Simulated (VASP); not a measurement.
MoS2:

```
Mo S
1.0
     3.17302    0.00000    0.00000
    -1.58651    2.74792    0.00000
     0.00000    0.00000   12.43590
Mo S
2 4
Direct
  0.33333 0.66667 0.25000
  0.66667 0.33333 0.75000
  0.66667 0.33333 0.37510
  0.66667 0.33333 0.12490
  0.33333 0.66667 0.87510
  0.33333 0.66667 0.62490
```

Base run:

| Property | Result |
| --- | --- |
| Program | VASP 6.6.1 |
| Functional | LDA |
| Potentials or basis | VASP PAW LDA potentials, release 64 (Mo_sv, S) |
| Cutoff | 520 eV |
| k mesh | 12 × 12 × 2 |
| Occupations | gaussian, width 0.01 eV |
| Spin | no spin polarisation |

Its results: band gap on the k mesh 0.87 eV (least direct gap 1.64 eV); pressure -5.1 GPa; largest force 0.306 eV/Å.

**Question.** The run is repeated on the same cell with these changes: functional from LDA to r2SCAN; potentials or basis from VASP PAW LDA potentials, release 64 (Mo_sv, S) to VASP PAW PBE potentials, release 64 (Mo_sv, S). What comes out?

**Answer.** Band gap on the k mesh 1.05 eV (least direct gap 1.75 eV); pressure 1.2 GPa; largest force 0.051 eV/Å.

Caveats: the cell stands under tension (at least some runs); the PAW data sets were made with another functional, which shifts forces and pressure a little (at least some runs).

A k mesh can miss the band edges.

Wall-clock times with 6 atoms in the input: LDA single point, 3.3 min; r2SCAN single point, 15 min. They ran on one MPI rank of virtual AMD Turin. Launch command: `mpirun -np 1 vasp_std > vasp.out`. Each time covers all that its run computed. The hosts were shared, so the times are rough.
